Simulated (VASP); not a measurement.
# NbH (I4/mmm) in VASP: single point with PBEsol

Aim: the single point of NbH with PBEsol.

Everything below comes from runs of VASP 6.6.1. Logs are shortened: lines on timing, memory, paths and dates and some standing lists are left out, and cuts for length are marked.

### 1 The cell of the first run

Symmetry: I4/mmm, No. 139, tetragonal system. Conventional cell: a = 3.173 Å, b = 3.173 Å, c = 3.919 Å, α = 90.00°, β = 90.00°, γ = 90.00°. Within 2.6 Å of Nb (site symmetry 4/mmm) lie 6 H at 1.96 to 2.24 Å. Within 2.6 Å of H (site symmetry 4/mmm) lie 6 Nb at 1.96 to 2.24 Å.

### 2 Single point, PBEsol

INCAR reads:

```
ALGO     = Normal         # electronic algorithm
EDIFF    = 1E-6           # SCF threshold, eV
ENCUT    = 500            # plane-wave cutoff, eV
GGA      = PS             # functional
GGA_COMPAT= False        
ISIF     = 2              # what is computed and relaxed
ISMEAR   = -1             # smearing method
LASPH    = True           # aspherical terms in the spheres
LCHARG   = False          # write CHGCAR
LREAL    = False          # projectors in reciprocal space
LWAVE    = False          # write WAVECAR
NBANDS   = 14             # bands
NELM     = 120            # most SCF steps
PREC     = Accurate       # precision mode
SIGMA    = 0.02           # smearing width, eV
```

KPOINTS reads:

```
k-points
0
Gamma
  9 9 9
```

POSCAR reads:

```
NbH
1.0
   -1.5866795493      1.5866795493      1.9592534844
    1.5866795493     -1.5866795493      1.9592534844
    1.5866795493      1.5866795493     -1.9592534844
Nb H
1 1
Direct
    0.0000000000      0.0000000000      0.0000000000
    0.5000000000      0.5000000000      0.0000000000
```

Potentials or basis: VASP PAW PBE potentials, release 64 (Nb_sv, H).

On the command line:

```sh
$ cat potpaw_PBE.64/Nb_sv/POTCAR potpaw_PBE.64/H/POTCAR > POTCAR
$ mpirun -np 1 vasp_std > vasp.out
```

OUTCAR:

```text
EDIFF = 1E-6
   ENCUT = 500
   GGA = PS
   ISIF = 2
   ISMEAR = -1
   LASPH = True
   LREAL = False
   NELM = 120
   PREC = Accurate

 ion  position               nearest neighbor table
   1  0.000  0.000  0.000-   2 1.96   2 1.96
   2  0.500  0.500  0.000-   1 1.96   1 1.96

  LATTYP: Found a body centered tetragonal cell.
 ALAT       =     3.1733590986
 C/A-ratio  =     1.2348135988

  Lattice vectors:

 A1 = (  -1.5866795493,   1.5866795493,   1.9592534844)
 A2 = (   1.5866795493,  -1.5866795493,   1.9592534844)
 A3 = (   1.5866795493,   1.5866795493,  -1.9592534844)

Analysis of symmetry for initial positions (statically):
=====================================================================
 Subroutine PRICEL returns:
 Original cell was already a primitive cell.

 Routine SETGRP: Setting up the symmetry group for a
 body centered tetragonal supercell.

 Subroutine GETGRP returns: Found 16 space group operations
 (whereof 16 operations were pure point group operations)
 out of a pool of 16 trial point group operations.

The static configuration has the point symmetry D_4h.

Analysis of symmetry for dynamics (positions and initial velocities):
=====================================================================
 Subroutine PRICEL returns:
 Original cell was already a primitive cell.

 Routine SETGRP: Setting up the symmetry group for a
 body centered tetragonal supercell.

 Subroutine GETGRP returns: Found 16 space group operations
 (whereof 16 operations were pure point group operations)
 out of a pool of 16 trial point group operations.

The dynamic configuration has the point symmetry D_4h.

 Subroutine INISYM returns: Found 16 space group operations
 (whereof 16 operations are pure point group operations),
 and found     1 'primitive' translations

----------------------------------------------------------------------------------------

                                     Primitive cell

  volume of cell :      19.7301

  direct lattice vectors                    reciprocal lattice vectors
    -1.586679549  1.586679549  1.959253484     0.000000000  0.315123492  0.255199240
     1.586679549 -1.586679549  1.959253484     0.315123492  0.000000000  0.255199240
     1.586679549  1.586679549 -1.959253484     0.315123492  0.315123492  0.000000000

  length of vectors
     2.978888753  2.978888753  2.978888753     0.405499035  0.405499035  0.445651916

  position of ions in fractional coordinates (direct lattice)
     0.000000000  0.000000000  0.000000000
     0.500000000  0.500000000  0.000000000

  ion indices of the primitive-cell ions
   primitive index   ion index
                 1           1
                 2           2

----------------------------------------------------------------------------------------

 KPOINTS: k-points

Automatic generation of k-mesh.
 Grid dimensions read from file:
 generate k-points for:    9    9    9

 Generating k-lattice:

  Cartesian coordinates                     Fractional coordinates (reciprocal lattice)
     0.000000000  0.035013721  0.028355471     0.111111111  0.000000000 -0.000000000
     0.035013721  0.000000000  0.028355471     0.000000000  0.111111111 -0.000000000
     0.035013721  0.035013721  0.000000000     0.000000000  0.000000000  0.111111111

  Length of vectors
     0.045055448  0.045055448  0.049516880

  Shift w.r.t. Gamma in fractional coordinates (k-lattice)
     0.000000000  0.000000000  0.000000000

 Subroutine IBZKPT returns following result:
 ===========================================

 Found     75 irreducible k-points:

 Following reciprocal coordinates:
            Coordinates               Weight
  0.000000  0.000000  0.000000      1.000000
  0.111111 -0.000000  0.000000      8.000000
  0.222222 -0.000000  0.000000      8.000000
  0.333333 -0.000000  0.000000      8.000000
  0.444444 -0.000000  0.000000      8.000000
  0.111111  0.111111  0.000000      8.000000
[... 16 lines left out ...]
 -0.333333  0.333333  0.000000      4.000000
  0.444444  0.444444  0.000000      8.000000
 [... further k-points ...]
   k-points           NKPTS =     75   k-points in BZ     NKDIM =     75   number of bands    NBANDS=     14
   number of dos      NEDOS =    301   number of ions     NIONS =      2
   total plane-waves  NPLWV =  13824
   dimension x,y,z NGX =    24 NGY =   24 NGZ =   24
   dimension x,y,z NGXF=    48 NGYF=   48 NGZF=   48
   ions per type =               1   1
   NGX,Y,Z   is equivalent  to a cutoff of  13.39, 13.39, 13.39 a.u.
   NGXF,Y,Z  is equivalent  to a cutoff of  26.79, 26.79, 26.79 a.u.
 SYSTEM =  unknown system
   PREC   = accura    normal or accurate (medium, high low for compatibility)
   ISTART =      0    job   : 0-new  1-cont  2-samecut
   ICHARG =      2    charge: 1-file 2-atom 10-const
   ISPIN  =      1    spin polarized calculation?
   LNONCOLLINEAR =      F non collinear calculations
   LSORBIT =      F    spin-orbit coupling
   LASPH  =      T    aspherical Exc in radial PAW
   ENCUT  =  500.0 eV  36.75 Ry    6.06 a.u.   5.43  5.43  5.43*2*pi/ulx,y,z
   NELM   =    120;   NELMIN=  2; NELMDL= -5     # of ELM steps
   EDIFF  = 0.1E-05   stopping-criterion for ELM
   LREAL  =      F    real-space projection
   EDIFFG = 0.1E-04   stopping-criterion for IOM
   NSW    =      0    number of steps for IOM
   IBRION =     -1    ionic relax: 0-MD 1-quasi-New 2-CG
   NFREE  =      0    steps in history (QN), initial steepest desc. (CG)
   ISIF   =      2    stress and relaxation
   ISYM   =      2    0-nonsym 1-usesym 2-fastsym
   POTIM  = 0.5000    time-step for ionic-motion
   TEBEG  =    0.0;   TEEND  =   0.0 temperature during run
   PSTRESS=    0.0 pullay stress
   NELECT =      14.0000    total number of electrons
   NUPDOWN=      -1.0000    fix difference up-down
   EMIN   =  10.00;   EMAX   =-10.00  energy-range for DOS
   EFERMI =   0.00;   METHOD = LEGACY
   ISMEAR =    -1;   SIGMA  =   0.02  broadening in eV -4-tet -1-fermi 0-gaus
   EFERMI_NEDOS =   21; number of points for ismear=-14 and -15
   IALGO  =     38    algorithm
   IMIX   =      4    mixing-type and parameters
     AMIX     =   0.40;   BMIX     =  1.00
     AMIX_MAG =   1.60;   BMIX_MAG =  1.00
  volume/ion in A,a.u.               =       9.87        66.57
  Fermi-wavevector in a.u.,A,eV,Ry     =   1.460185  2.759349 29.009521  2.132140
  Thomas-Fermi vector in A             =   2.576664
   LORBIT       =      0    0 simple, 1 ext, 2 COOP (PROOUT), +10 PAW based schemes
   GGA     = PS    functional components
   LHFCALC =     F    Hartree Fock is set to
   AEXX    =    0.0000 exact exchange contribution
   IVDW    =     0    specifies the selected vdW correction
   LEPSILON=     F    determine dielectric tensor
   LRPA    =     F    only Hartree local field effects (RPA)
 non-spin polarized calculation
  energy-cutoff  :      500.00
  volume of cell :       19.73
 maximum number of plane-waves:       512
 NGX is ok and might be reduce to    24

 number of electron      13.9999999 magnetization

 Free energy of the ion-electron system (eV)
  ---------------------------------------------------
  ext. energy  EPLUGINS =         0.00000000
  ---------------------------------------------------
  free energy    TOTEN  =       -14.64396637 eV

  energy without entropy =      -14.64297607  energy(sigma->0) =      -14.64347122

 E-fermi :  11.3787     XC(G=0): -12.7175

 val. band max:       11.3721210435   @ k =  -0.1111  -0.3333   0.1111
 cond. band min:      11.3796921180   @ k =  -0.2222   0.2222   0.2222
 fundamental gap:      0.0075710744
 Fermi energy:        11.3787293299

 k-point     1 :       0.0000    0.0000    0.0000
  band No.  band energies     occupation
      1     -43.5931      2.00000
      2     -19.1600      2.00000
      3     -19.0990      2.00000
      4     -19.0990      2.00000
      5       1.6344      2.00000
      6      10.6669      2.00000
      7      10.6669      2.00000
      8      12.0890      0.00000
      9      12.3763      0.00000
     10      13.3221      0.00000
     11      21.6990      0.00000
     12      22.8511      0.00000
     13      23.8907      0.00000
     14      23.8907      0.00000

 k-point     2 :       0.1111   -0.0000    0.0000
  band No.  band energies     occupation
      1     -43.5733      2.00000
      2     -19.2736      2.00000
      3     -19.1315      2.00000
      4     -19.1269      2.00000
      5       2.0339      2.00000
      6      10.5243      2.00000
      7      10.7871      2.00000
      8      11.9936      0.00000
      9      12.3306      0.00000
     10      13.1325      0.00000
     11      20.1317      0.00000
     12      23.6662      0.00000
     13      24.6952      0.00000
     14      25.2444      0.00000

 k-point     3 :       0.2222   -0.0000    0.0000
  band No.  band energies     occupation
      1     -43.5227      2.00000
      2     -19.6144      2.00000
      3     -19.1967      2.00000
      4     -19.1493      2.00000
      5       3.1099      2.00000
      6       9.7511      2.00000
      7      10.6064      2.00000
      8      11.9346      0.00000
      9      12.9198      0.00000
     10      13.2084      0.00000
     11      18.2633      0.00000
     12      25.2864      0.00000
     13      26.8150      0.00000
     14      27.4045      0.00000
[... 324 lines left out ...]
 k-point    23 :      -0.3333    0.3333    0.0000
  band No.  band energies     occupation
      1     -43.4428      2.00000
      2     -19.8790      2.00000
      3     -19.4737      2.00000
      4     -19.2397      2.00000
      5       3.3171      2.00000
      6       8.5191      2.00000
      7      10.9068      2.00000
      8      13.9413      0.00000
      9      14.1551      0.00000
     10      14.1768      0.00000
     11      20.7850      0.00000
     12      22.5972      0.00000
     13      25.0496      0.00000
     14      27.8398      0.00000

 k-point    24 :       0.4444    0.4444    0.0000
  band No.  band energies     occupation
      1     -43.3896      2.00000
      2     -20.0739      2.00000
      3     -19.6090      2.00000
      4     -19.3162      2.00000
      5       3.3255      2.00000
      6       8.1708      2.00000
      7      12.0983      0.00000
      8      14.1767      0.00000
      9      15.4725      0.00000
     10      17.0845      0.00000
     11      19.2148      0.00000
     12      20.2352      0.00000
     13      21.9141      0.00000
     14      27.0088      0.00000

 [... further k-points ...]

------------------------ aborting loop because EDIFF is reached ----------------------------------------

  FORCE on cell =-STRESS in cart. coord.  units (eV):
  Direction    XX          YY          ZZ          XY          YZ          ZX
  --------------------------------------------------------------------------------------
  -------------------------------------------------------------------------------------
  Total       -0.0128881     -0.0128881     -0.1511154      0.0000000     -0.0000000      0.0000000
  in kB       -1.0465728     -1.0465728    -12.2712897      0.0000000     -0.0000000      0.0000000
  external PRESSURE =      -4.7881451 kB  Pullay stress =       0.0000000 kB

 VOLUME and BASIS-vectors are now :
 -----------------------------------------------------------------------------
  energy-cutoff  :      500.00
  volume of cell :       19.73
      direct lattice vectors                 reciprocal lattice vectors
    -1.586679549  1.586679549  1.959253484     0.000000000  0.315123492  0.255199240
     1.586679549 -1.586679549  1.959253484     0.315123492  0.000000000  0.255199240
     1.586679549  1.586679549 -1.959253484     0.315123492  0.315123492  0.000000000

 POSITION                                       TOTAL-FORCE (eV/Angst)
 -----------------------------------------------------------------------------------
      0.00000      0.00000      0.00000         0.000000      0.000000      0.000000
      0.00000      0.00000      1.95925        -0.000000     -0.000000      0.000000
 -----------------------------------------------------------------------------------
    total drift:                               -0.000000      0.000000     -0.000000

  FREE ENERGIE OF THE ION-ELECTRON SYSTEM (eV)
  ---------------------------------------------------
  free  energy   TOTEN  =       -14.6439663657 eV

  energy  without entropy=      -14.6429760728  energy(sigma->0) =      -14.64347122
```

Wall time 21 s (1 thread of Intel Xeon 8481C, shared host); peak memory 0.15 GiB.

Results:

- Free energy: -14.6440 eV
- Pressure: -0.5 GPa
- Band gap on the k mesh: zero (bands 7 and 8 overlap by 3.88 eV)

Caveat: the PAW data sets were made with another functional, which shifts forces and pressure a little.
